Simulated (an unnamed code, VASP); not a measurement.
Cd2SnO3: VASP beside the unnamed code

```
Cd Sn O
1.0
     2.44711   -5.39050    0.00000
     2.44711    5.39050    0.00000
     0.00000    0.00000    3.65053
Cd Sn O
2 1 3
Cartesian
  2.4471 -1.6029 1.8253
  2.4471 1.6029 1.8253
  0.0000 0.0000 0.0000
  2.4471 3.8029 1.8253
  2.4471 -3.8029 1.8253
  2.4471 0.0000 0.0000
```

Change from the starting cell: species swapped into the Li2CeO3 type (Cmmm, No. 65).

Alike in both runs: functional PBE; k mesh 8 × 8 × 10; occupations gaussian, width 0.1 eV; no spin polarisation.

The unnamed code relaxed the structure, and its values are those at the end. VASP's run is a single point on that final structure, the one shown.

```csv
,VASP,unnamed code
version,VASP 6.6.1,unnamed code
potentials or method,"VASP PAW PBE potentials, release 64 (Cd, Sn_d, O)","scalar-relativistic, plane waves, PAW"
plane-wave cutoff (eV),520,420
valence electrons in the cell,56,72
```

```csv
,VASP,unnamed code,unnamed code less VASP
gap on the k mesh at the Fermi level (eV),none,none,-
pressure (GPa),0.6,0.0,-0.58
rms of the force components (eV/Å),0.034,0.001,-0.0334
```

A gap of «none» marks a metal or a gap that the smearing closes. VASP's potentials hold 56 valence electrons a cell and the unnamed code's 72, so a difference there can come from the potentials and not from the codes.

Time and hardware:

|  | VASP | unnamed code |
| --- | --- | --- |
| wall time | not given | 149 s |
| run on | 1 core | 1 thread |
| processor | virtual AMD Turin | Intel Xeon at 2.7 GHz |
| launch command | `mpirun -np 1 vasp_std > vasp.out` | `dft run input.yaml --threads 1 --pin off --max-ram 2560MiB --backend cpu --events-out ev --progress --plain --runs-dir out` |

Each run was timed once on a shared host, so it is rough. The unnamed code's time covers its whole relaxation, of 5 steps. The unnamed code was a development build. These times show the scale of the cost.
